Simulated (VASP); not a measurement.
# ScCu (Pm-3m) in VASP: further runs, part 2 of 2

VASP 6.6.1.

**3. Vibrations by perturbation theory, LDA**

This run uses another cell than the first one, of 15.62 Å³/atom.

File INCAR:

```
SYSTEM = ScCu
  PREC = Accurate
  ENCUT = 520
  EDIFF = 1E-8
  ISMEAR = -1
  SIGMA = 0.15
  LREAL = .FALSE.
  LASPH = .TRUE.
  NELM = 80
  ALGO = Normal
  ISIF = 2
  LWAVE = .FALSE.
  LCHARG = .FALSE.
  IBRION = 8
  NSW = 1
```

File KPOINTS:

```
Automatic mesh
0
G
  14 14 14
  0 0 0
```

File POSCAR:

```
ScCu
1.0
    3.1492370622      0.0000000000      0.0000000000
    0.0000000000      3.1492370622      0.0000000000
    0.0000000000      0.0000000000      3.1492370622
Sc Cu
1 1
Direct
    0.5000000000      0.5000000000      0.5000000000
    0.0000000000      0.0000000000      0.0000000000
```

Potentials or basis: VASP PAW LDA potentials, release 64 (Sc_sv, Cu).

Run with:

```bash
cat potpaw_LDA.64/Sc_sv/POTCAR potpaw_LDA.64/Cu/POTCAR > POTCAR
mpirun -np 1 vasp_std > vasp.out
```

OUTCAR:

```text
SYSTEM = ScCu
   PREC = Accurate
   ENCUT = 520
   EDIFF = 1E-8
   ISMEAR = -1
   LREAL = .FALSE.
   LASPH = .TRUE.
   NELM = 80
   ISIF = 2
   IBRION = 8
   NSW = 1

 ion  position               nearest neighbor table
   1  0.500  0.500  0.500-   2 2.73   2 2.73   2 2.73   2 2.73   2 2.73   2 2.73   2 2.73   2 2.73

   2  0.000  0.000  0.000-   1 2.73   1 2.73   1 2.73   1 2.73   1 2.73   1 2.73   1 2.73   1 2.73

  LATTYP: Found a simple cubic cell.
 ALAT       =     3.1492370622

  Lattice vectors:

 A1 = (   3.1492370622,   0.0000000000,   0.0000000000)
 A2 = (   0.0000000000,   3.1492370622,   0.0000000000)
 A3 = (   0.0000000000,   0.0000000000,   3.1492370622)

Analysis of symmetry for initial positions (statically):
=====================================================================
 Subroutine PRICEL returns:
 Original cell was already a primitive cell.

 Routine SETGRP: Setting up the symmetry group for a
 simple cubic supercell.

 Subroutine GETGRP returns: Found 48 space group operations
 (whereof 48 operations were pure point group operations)
 out of a pool of 48 trial point group operations.

The static configuration has the point symmetry O_h .

Analysis of symmetry for dynamics (positions and initial velocities):
=====================================================================
 Subroutine PRICEL returns:
 Original cell was already a primitive cell.

 Routine SETGRP: Setting up the symmetry group for a
 simple cubic supercell.

 Subroutine GETGRP returns: Found 48 space group operations
 (whereof 48 operations were pure point group operations)
 out of a pool of 48 trial point group operations.

The dynamic configuration has the point symmetry O_h .

 Subroutine INISYM returns: Found 48 space group operations
 (whereof 48 operations are pure point group operations),
 and found     1 'primitive' translations

----------------------------------------------------------------------------------------

                                     Primitive cell

  volume of cell :      31.2332

  direct lattice vectors                    reciprocal lattice vectors
     3.149237062  0.000000000  0.000000000     0.317537226  0.000000000  0.000000000
     0.000000000  3.149237062  0.000000000     0.000000000  0.317537226  0.000000000
     0.000000000  0.000000000  3.149237062     0.000000000  0.000000000  0.317537226

  length of vectors
     3.149237062  3.149237062  3.149237062     0.317537226  0.317537226  0.317537226

  position of ions in fractional coordinates (direct lattice)
     0.500000000  0.500000000  0.500000000
     0.000000000  0.000000000  0.000000000

[... 142 lines left out ...]
      8       2.8439      2.00000
      9       2.8439      2.00000
     10       2.8439      2.00000
     11       6.6690      0.05075
     12       6.6690      0.05075
     13       9.6811      0.00000
     14       9.6811      0.00000
[... 401 lines left out ...]
      2     -21.7597      2.00000
      3     -21.6022      2.00000
      4     -21.4632      2.00000
      5       1.1515      2.00000
      6       2.1885      2.00000
      7       2.5147      2.00000
      8       2.6411      2.00000
      9       2.7951      2.00000
     10       2.9179      2.00000
     11       5.4686      1.97462
     12       6.7696      0.02628
     13       7.5092      0.00019
     14       8.2537      0.00000
     15       9.2819      0.00000

 [... further k-points ...]

------------------------ aborting loop because EDIFF is reached ----------------------------------------

  FORCE on cell =-STRESS in cart. coord.  units (eV):
  Direction    XX          YY          ZZ          XY          YZ          ZX
  --------------------------------------------------------------------------------------
  -------------------------------------------------------------------------------------
  Total        0.5006420      0.5006420      0.5006420      0.0000000     -0.0000000     -0.0000000
  in kB       25.6815835     25.6815835     25.6815835      0.0000000     -0.0000000     -0.0000000
  external PRESSURE =      25.6815835 kB  Pullay stress =       0.0000000 kB

 VOLUME and BASIS-vectors are now :
 -----------------------------------------------------------------------------
  energy-cutoff  :      520.00
  volume of cell :       31.23
      direct lattice vectors                 reciprocal lattice vectors
     3.149237062  0.000000000  0.000000000     0.317537226  0.000000000  0.000000000
     0.000000000  3.149237062  0.000000000     0.000000000  0.317537226  0.000000000
     0.000000000  0.000000000  3.149237062     0.000000000  0.000000000  0.317537226

 POSITION                                       TOTAL-FORCE (eV/Angst)
 -----------------------------------------------------------------------------------
      1.57462      1.57462      1.57462         0.000000      0.000000      0.000000
      0.00000      0.00000      0.00000         0.000000      0.000000      0.000000
 -----------------------------------------------------------------------------------
    total drift:                                0.000000      0.000000     -0.000000

  FREE ENERGIE OF THE ION-ELECTRON SYSTEM (eV)
  ---------------------------------------------------
  free  energy   TOTEN  =       -12.0118730675 eV

  energy  without entropy=      -11.8948763899  energy(sigma->0) =      -11.95337473

[... ionic steps 2 to 3 ...]

--------------------------------------- Ionic step        4  -------------------------------------------

------------------------ aborting loop because EDIFF is reached ----------------------------------------

[... ionic steps 5 to 6 ...]

--------------------------------------- Ionic step        7  -------------------------------------------

 Free energy of the ion-electron system (eV)
  ---------------------------------------------------
  ---------------------------------------------------
  free energy    TOTEN  =        -0.24043897 eV

  energy without entropy =       -0.24043894

------------------------ aborting loop because EDIFF is reached ----------------------------------------

 INTERNAL STRAIN TENSOR  FOR ION    2  DIRECTION 1   (eV/Angst):
 -----------------------------------------------------------------------------
     0.03859 -0.00000  0.00000
     0.00000 -0.01578 -0.00000
     0.00000 -0.00000 -0.01578

 INTERNAL STRAIN TENSOR FOR ION    2 for displacements in x,y,z  (eV/Angst):
          X           Y           Z          XY          YZ          ZX
  --------------------------------------------------------------------------------
  x     0.00000     0.00000     0.00000     0.00000     0.00000     0.00000
  y     0.00000     0.00000     0.00000     0.00000     0.00000     0.00000
  z     0.00000     0.00000     0.00000     0.00000     0.00000     0.00000

 SECOND DERIVATIVES (NOT SYMMETRIZED)
 ------------------------------------
               1X          1Y          1Z          2X          2Y          2Z
  1X    -4.163441    0.000000   -0.000000    4.163441   -0.000000    0.000000
  1Y     0.000000   -4.163441   -0.000000   -0.000000    4.163441    0.000000
  1Z    -0.000000   -0.000000   -4.163441    0.000000    0.000000    4.163441
  2X     4.246578    0.000000   -0.000000   -4.246578   -0.000000    0.000000
  2Y     0.000000    4.246578    0.000000   -0.000000   -4.246578   -0.000000
  2Z    -0.000000   -0.000000    4.246578    0.000000    0.000000   -4.246578

 Eigenvectors and eigenvalues of the dynamical matrix
 ----------------------------------------------------

   1 f  =    6.242409 THz    39.222214 2PiTHz  208.224360 cm-1    25.816519 meV
             X         Y         Z           dx          dy          dz
      1.574619  1.574619  1.574619    -0.760407    0.051258    0.003372
      0.000000  0.000000  0.000000     0.645940   -0.043542   -0.002865
[... 21 lines left out ...]
   6 f/i=    0.030449 THz     0.191317 2PiTHz    1.015673 cm-1     0.125927 meV
             X         Y         Z           dx          dy          dz
      1.574619  1.574619  1.574619     0.092424    0.086464    0.634921
      0.000000  0.000000  0.000000     0.108802    0.101786    0.747435

--------------------------------------------------------------------------------------------------------

 ELASTIC MODULI CONTR FROM IONIC RELAXATION (kBar)
 Direction    XX          YY          ZZ          XY          YZ          ZX
 --------------------------------------------------------------------------------
 XX           0.0000      0.0000      0.0000      0.0000      0.0000      0.0000
 YY           0.0000      0.0000      0.0000      0.0000      0.0000      0.0000
 ZZ           0.0000      0.0000      0.0000      0.0000      0.0000      0.0000
 XY           0.0000      0.0000      0.0000      0.0000      0.0000      0.0000
 YZ           0.0000      0.0000      0.0000      0.0000      0.0000      0.0000
 ZX           0.0000      0.0000      0.0000      0.0000      0.0000      0.0000
 --------------------------------------------------------------------------------
```

Wall time 3.3 min (1 thread of Intel Xeon Platinum 8559C (Emerald Rapids), shared host); peak memory 0.39 GiB.

Results:

```
Highest phonon frequency at Γ : 208 cm⁻¹
```

Phonon frequencies in cm⁻¹ (negative: imaginary):
| q point | frequencies |
| --- | --- |
| (0.000, 0.000, 0.000) | -1 -1 -1 208 208 208 |

Caveat: the cell stands under pressure or tension, which shifts response properties.
